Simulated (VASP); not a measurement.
# SiO2 (Ima2) in VASP: single point with PBE+D3(BJ)

Aim: the single point of SiO2 with PBE+D3(BJ).

Program: VASP 6.6.1. These are calculated values, not measurements. Logs are shortened: lines on timing, memory, paths and dates and some standing lists are left out, and cuts for length are marked.

## (1) The cell of the first run

It takes space group Ima2 (No. 46, orthorhombic). Conventional cell: a = 10.028 Å, b = 8.399 Å, c = 5.053 Å, α = 90.00°, β = 90.00°, γ = 90.00°. Within 2.1 Å of Si (site symmetry 1) lie 4 O at 1.61 to 1.63 Å. Within 2.1 Å of O (site symmetry 2) lie 2 Si at 1.61 Å. O (site symmetry m) has 2 Si at 1.63 Å within 2.2 Å. O (site symmetry 1) has 2 Si at 1.63 Å within 2.2 Å.

## (2) Single point, PBE+D3(BJ)

INCAR reads:

```
  ALGO = Normal
  EDIFF = 1E-6
  ENCUT = 600
  GGA = PE
  GGA_COMPAT = False
  ISIF = 2
  ISMEAR = -1
  IVDW = 12
  LASPH = True
  LCHARG = False
  LREAL = False
  LWAVE = False
  NBANDS = 44
  NELM = 120
  PREC = Accurate
  SIGMA = 0.05
```

KPOINTS reads:

```
k-points
0
Gamma
  6 6 6
```

POSCAR reads:

```
SiO2
1.0
   -5.0138807398      4.1996428803      2.5263761429
    5.0138807398     -4.1996428803      2.5263761429
    5.0138807398      4.1996428803     -2.5263761429
Si O
4 8
Direct
    0.1469162082      0.9036786222      0.0511901085
    0.8524885137      0.0957260997      0.9488098915
    0.1469162082      0.5957260997      0.7432375860
    0.8524885137      0.4036786222      0.2567624140
    0.9240436611      0.9240436611      0.0000000000
    0.9240436611      0.4240436611      0.5000000000
    0.0556557183      0.7172345510      0.8384211673
    0.8788133838      0.2172345510      0.1615788327
    0.0982825086      0.7353132206      0.2296986633
    0.5056145574      0.8685838453      0.7703013367
    0.0982825086      0.3685838453      0.8629692880
    0.5056145574      0.2353132206      0.1370307120
```

Potentials or basis: VASP PAW PBE potentials, release 64 (Si, O).

Command:

```console
> cat potpaw_PBE.64/Si/POTCAR potpaw_PBE.64/O/POTCAR > POTCAR
> mpirun -np 1 vasp_std > vasp.out
```

OUTCAR:

```text
EDIFF = 1E-6
   ENCUT = 600
   GGA = PE
   ISIF = 2
   ISMEAR = -1
   IVDW = 12
   LASPH = True
   LREAL = False
   NELM = 120
   PREC = Accurate
 IVDW          = 12

 ion  position               nearest neighbor table
   1  0.147  0.904  0.051-   5 1.61  12 1.63   9 1.63   7 1.63   4 3.06   4 3.06   3 3.09   2 3.13

   2  0.852  0.096  0.949-   5 1.61  11 1.63  10 1.63   8 1.63   3 3.06   3 3.06   4 3.09   1 3.13

   3  0.147  0.596  0.743-   6 1.61  10 1.63  11 1.63   7 1.63   2 3.06   2 3.06   1 3.09   4 3.13

   4  0.852  0.404  0.257-   6 1.61   9 1.63  12 1.63   8 1.63   1 3.06   1 3.06   2 3.09   3 3.13

   5  0.924  0.924  0.000-   1 1.61   2 1.61
   6  0.924  0.424  0.500-   3 1.61   4 1.61
   7  0.056  0.717  0.838-   3 1.63   1 1.63
   8  0.879  0.217  0.162-   2 1.63   4 1.63
   9  0.098  0.735  0.230-   4 1.63   1 1.63
  10  0.506  0.869  0.770-   3 1.63   2 1.63
  11  0.098  0.369  0.863-   2 1.63   3 1.63
  12  0.506  0.235  0.137-   1 1.63   4 1.63

  LATTYP: Found a body centered orthorhombic cell.
 ALAT       =     5.0527522858
 B/A-ratio  =     1.6623189275
 C/A-ratio  =     1.9846137140

  Lattice vectors:

 A1 = (  -5.0138807398,   4.1996428803,  -2.5263761429)
 A2 = (  -5.0138807398,  -4.1996428803,   2.5263761429)
 A3 = (   5.0138807398,   4.1996428803,   2.5263761429)

Analysis of symmetry for initial positions (statically):
=====================================================================
 Subroutine PRICEL returns:
 Original cell was already a primitive cell.

 Routine SETGRP: Setting up the symmetry group for a
 body centered orthorhombic supercell.

 Subroutine GETGRP returns: Found  4 space group operations
 (whereof  2 operations were pure point group operations)
 out of a pool of  8 trial point group operations.

The static configuration has the point symmetry C_2 .
 The point group associated with its full space group is C_2v.

Analysis of symmetry for dynamics (positions and initial velocities):
=====================================================================
 Subroutine PRICEL returns:
 Original cell was already a primitive cell.

 Routine SETGRP: Setting up the symmetry group for a
 body centered orthorhombic supercell.

 Subroutine GETGRP returns: Found  4 space group operations
 (whereof  2 operations were pure point group operations)
 out of a pool of  8 trial point group operations.

The dynamic configuration has the point symmetry C_2 .
 The point group associated with its full space group is C_2v.

 Subroutine INISYM returns: Found  4 space group operations
 (whereof  2 operations are pure point group operations),
 and found     1 'primitive' translations

----------------------------------------------------------------------------------------

                                     Primitive cell

  volume of cell :     212.7866

  direct lattice vectors                    reciprocal lattice vectors
    -5.013880740  4.199642880  2.526376143     0.000000000  0.119057742  0.197911939
     5.013880740 -4.199642880  2.526376143     0.099723154  0.000000000  0.197911939
     5.013880740  4.199642880 -2.526376143     0.099723154  0.119057742  0.000000000

  length of vectors
     7.011317766  7.011317766  7.011317766     0.230962944  0.221616432  0.155304390

  position of ions in fractional coordinates (direct lattice)
     0.146916208  0.903678622  0.051190109
     0.852488514  0.095726100  0.948809891
     0.146916208  0.595726100  0.743237586
     0.852488514  0.403678622  0.256762414
     0.924043661  0.924043661  0.000000000
     0.924043661  0.424043661  0.500000000
     0.055655718  0.717234551  0.838421167
     0.878813384  0.217234551  0.161578833
     0.098282509  0.735313221  0.229698663
     0.505614557  0.868583845  0.770301337
     0.098282509  0.368583845  0.862969288
     0.505614557  0.235313221  0.137030712

  ion indices of the primitive-cell ions
   primitive index   ion index
                 1           1
                 2           2
                 3           3
                 4           4
                 5           5
                 6           6
                 7           7
                 8           8
                 9           9
                10          10
                11          11
                12          12

----------------------------------------------------------------------------------------

 KPOINTS: k-points

Automatic generation of k-mesh.
 Grid dimensions read from file:
 generate k-points for:    6    6    6

 Generating k-lattice:

  Cartesian coordinates                     Fractional coordinates (reciprocal lattice)
     0.000000000  0.019842957  0.032985323     0.166666667  0.000000000 -0.000000000
     0.016620526  0.000000000  0.032985323     0.000000000  0.166666667  0.000000000
     0.016620526  0.019842957  0.000000000    -0.000000000  0.000000000  0.166666667

  Length of vectors
     0.038493824  0.036936072  0.025884065

  Shift w.r.t. Gamma in fractional coordinates (k-lattice)
     0.000000000  0.000000000  0.000000000

 Subroutine IBZKPT returns following result:
 ===========================================

 Found     46 irreducible k-points:

 Following reciprocal coordinates:
            Coordinates               Weight
  0.000000  0.000000  0.000000      1.000000
  0.166667 -0.000000  0.000000      4.000000
  0.333333 -0.000000  0.000000      4.000000
  0.500000 -0.000000  0.000000      2.000000
 -0.000000  0.166667  0.000000      4.000000
  0.166667  0.166667  0.000000      8.000000
[... 16 lines left out ...]
 -0.166667  0.166667  0.166667      2.000000
  0.166667  0.333333  0.166667      4.000000
 [... further k-points ...]
   k-points           NKPTS =     46   k-points in BZ     NKDIM =     46   number of bands    NBANDS=     44
   number of dos      NEDOS =    301   number of ions     NIONS =     12
   total plane-waves  NPLWV = 175616
   dimension x,y,z NGX =    56 NGY =   56 NGZ =   56
   dimension x,y,z NGXF=   112 NGYF=  112 NGZF=  112
   ions per type =               4   8
   NGX,Y,Z   is equivalent  to a cutoff of  13.28, 13.28, 13.28 a.u.
   NGXF,Y,Z  is equivalent  to a cutoff of  26.56, 26.56, 26.56 a.u.
 SYSTEM =  unknown system
   PREC   = accura    normal or accurate (medium, high low for compatibility)
   ISTART =      0    job   : 0-new  1-cont  2-samecut
   ICHARG =      2    charge: 1-file 2-atom 10-const
   ISPIN  =      1    spin polarized calculation?
   LNONCOLLINEAR =      F non collinear calculations
   LSORBIT =      F    spin-orbit coupling
   LASPH  =      T    aspherical Exc in radial PAW
   ENCUT  =  600.0 eV  44.10 Ry    6.64 a.u.  14.00 14.00 14.00*2*pi/ulx,y,z
   NELM   =    120;   NELMIN=  2; NELMDL= -5     # of ELM steps
   EDIFF  = 0.1E-05   stopping-criterion for ELM
   LREAL  =      F    real-space projection
   EDIFFG = 0.1E-04   stopping-criterion for IOM
   NSW    =      0    number of steps for IOM
   IBRION =     -1    ionic relax: 0-MD 1-quasi-New 2-CG
   NFREE  =      0    steps in history (QN), initial steepest desc. (CG)
   ISIF   =      2    stress and relaxation
   ISYM   =      2    0-nonsym 1-usesym 2-fastsym
   POTIM  = 0.5000    time-step for ionic-motion
   TEBEG  =    0.0;   TEEND  =   0.0 temperature during run
   PSTRESS=    0.0 pullay stress
   NELECT =      64.0000    total number of electrons
   NUPDOWN=      -1.0000    fix difference up-down
   EMIN   =  10.00;   EMAX   =-10.00  energy-range for DOS
   EFERMI =   0.00;   METHOD = LEGACY
   ISMEAR =    -1;   SIGMA  =   0.05  broadening in eV -4-tet -1-fermi 0-gaus
   EFERMI_NEDOS =   21; number of points for ismear=-14 and -15
   IALGO  =     38    algorithm
   IMIX   =      4    mixing-type and parameters
     AMIX     =   0.40;   BMIX     =  1.00
     AMIX_MAG =   1.60;   BMIX_MAG =  1.00
  volume/ion in A,a.u.               =      17.73       119.66
  Fermi-wavevector in a.u.,A,eV,Ry     =   1.096865  2.072775 16.369358  1.203114
  Thomas-Fermi vector in A             =   2.233215
   LORBIT       =      0    0 simple, 1 ext, 2 COOP (PROOUT), +10 PAW based schemes
   GGA     = PE    functional components
   LHFCALC =     F    Hartree Fock is set to
   AEXX    =    0.0000 exact exchange contribution
   IVDW    =    12    specifies the selected vdW correction
   LEPSILON=     F    determine dielectric tensor
   LRPA    =     F    only Hartree local field effects (RPA)
 non-spin polarized calculation
  energy-cutoff  :      600.00
  volume of cell :      212.79
 maximum number of plane-waves:      7144
   NGX = 27   NGY = 27   NGZ = 27

 number of electron      64.0000004 magnetization

 Free energy of the ion-electron system (eV)
  ---------------------------------------------------
  ext. energy  EPLUGINS =         0.00000000
  ---------------------------------------------------
  free energy    TOTEN  =       -94.88262780 eV

  energy without entropy =      -94.88262780  energy(sigma->0) =      -94.88262780

 E-fermi :  -0.3212     XC(G=0):  -7.2566

 val. band max:       -1.4813048128   @ k =   0.5000  -0.0000   0.0000
 cond. band min:       4.1913515402   @ k =   0.0000   0.0000   0.0000
 fundamental gap:      5.6726563530
 Fermi energy:        -0.3212056670

 k-point     1 :       0.0000    0.0000    0.0000
  band No.  band energies     occupation
      1     -20.7561      2.00000
      2     -19.8432      2.00000
      3     -19.3739      2.00000
      4     -19.2940      2.00000
      5     -18.7698      2.00000
      6     -18.7152      2.00000
[... 36 lines left out ...]
     43       9.3402      0.00000
     44       9.6565      0.00000
[... 1040 lines left out ...]
      4     -19.4979      2.00000
      5     -18.7564      2.00000
      6     -18.7564      2.00000
[... 36 lines left out ...]
     43       9.6521      0.00000
     44       9.6525      0.00000

 [... further k-points ...]

------------------------ aborting loop because EDIFF is reached ----------------------------------------

 Edisp (eV)   -1.21747

 E8    (eV) :    -0.4128

  FORCE on cell =-STRESS in cart. coord.  units (eV):
  Direction    XX          YY          ZZ          XY          YZ          ZX
  --------------------------------------------------------------------------------------
  -------------------------------------------------------------------------------------
  Total      -0.16695    -0.13166    -0.09459     0.00000     0.00000     0.00000
  in kB      -1.25702    -0.99134    -0.71220     0.00000     0.00000     0.00000
  external pressure =       -0.99 kB  Pullay stress =        0.00 kB

 VOLUME and BASIS-vectors are now :
 -----------------------------------------------------------------------------
  energy-cutoff  :      600.00
  volume of cell :      212.79
      direct lattice vectors                 reciprocal lattice vectors
    -5.013880740  4.199642880  2.526376143     0.000000000  0.119057742  0.197911939
     5.013880740 -4.199642880  2.526376143     0.099723154  0.000000000  0.197911939
     5.013880740  4.199642880 -2.526376143     0.099723154  0.119057742  0.000000000

 POSITION                                       TOTAL-FORCE (eV/Angst)
 -----------------------------------------------------------------------------------
      4.05098     -2.96315      2.52487         0.030056     -0.030628     -0.007079
      0.96290      7.16279     -0.00150        -0.030056      0.030628     -0.007079
      5.97678      1.23649     -0.00150        -0.030056     -0.030628     -0.007079
     -0.96290      2.96315      2.52487         0.030056      0.030628     -0.007079
      0.00000      0.00000      4.66896        -0.000000      0.000000      0.011344
      0.00000      4.19964      2.14259        -0.000000      0.000000      0.011344
      7.52082      0.74267     -0.16556        -0.000000      0.014154      0.003139
     -2.50694      3.45697      2.36082        -0.000000     -0.014154      0.003139
      4.34568     -1.71065      1.52567        -0.009135     -0.003341     -0.000162
      5.68208      1.71065      1.52567         0.009135      0.003341     -0.000162
      5.68208      2.48899     -1.00071         0.009135     -0.003341     -0.000162
     -0.66820      1.71065      1.52567        -0.009135      0.003341     -0.000162
 -----------------------------------------------------------------------------------
    total drift:                                0.000001     -0.000004      0.000491

  FREE ENERGIE OF THE ION-ELECTRON SYSTEM (eV)
  ---------------------------------------------------
  free  energy   TOTEN  =       -96.1001013187 eV

  energy  without entropy=      -96.1001013186  energy(sigma->0) =      -96.10010132
```

It took 23 min on 1 thread of Intel Xeon 8259CL, shared host; peak memory 0.64 GiB.

Results:

| Quantity | Value |
| --- | --- |
| Free energy | -96.1001 eV |
| Pressure | -0.1 GPa |
| Largest force | 0.043 eV/Å |
| Band gap on the k mesh | 5.67 eV (least direct gap 5.93 eV) |
| Dispersion energy per atom | -0.101 eV |

Forces in eV/Å, atoms in the order of the input:
```
Si   0.030 -0.031 -0.007
Si  -0.030  0.031 -0.007
Si  -0.030 -0.031 -0.007
Si   0.030  0.031 -0.007
O    0.000  0.000  0.011
O    0.000  0.000  0.011
O    0.000  0.014  0.003
O    0.000 -0.014  0.003
O   -0.009 -0.003  0.000
O    0.009  0.003  0.000
O    0.009 -0.003  0.000
O   -0.009  0.003  0.000
```

Levels at points of the mesh, in eV from the valence-band top:
```tsv
k point	band 28	band 29	band 30	band 31	band 32	band 33	band 34	band 35	band 36	band 37
(0.00, 0.00, 0.00)	-0.95	-0.95	-0.53	-0.41	-0.26	5.67	8.95	9.10	9.11	9.38
(0.50, 0.00, 0.00)	-0.93	-0.87	-0.77	-0.47	0.00	7.83	8.43	8.76	8.88	9.06
(0.00, 0.50, 0.00)	-1.12	-0.86	-0.86	-0.16	-0.16	7.98	7.98	9.01	9.01	9.40
(0.50, 0.50, 0.00)	-1.02	-0.53	-0.51	-0.29	-0.14	6.70	7.25	9.01	9.15	9.40
(0.50, 0.50, 0.50)	-1.03	-0.65	-0.48	-0.04	-0.03	7.58	7.61	8.11	8.35	9.18
```

A k mesh can miss the band edges. As with any semilocal functional, this PBE gap is likely too small.
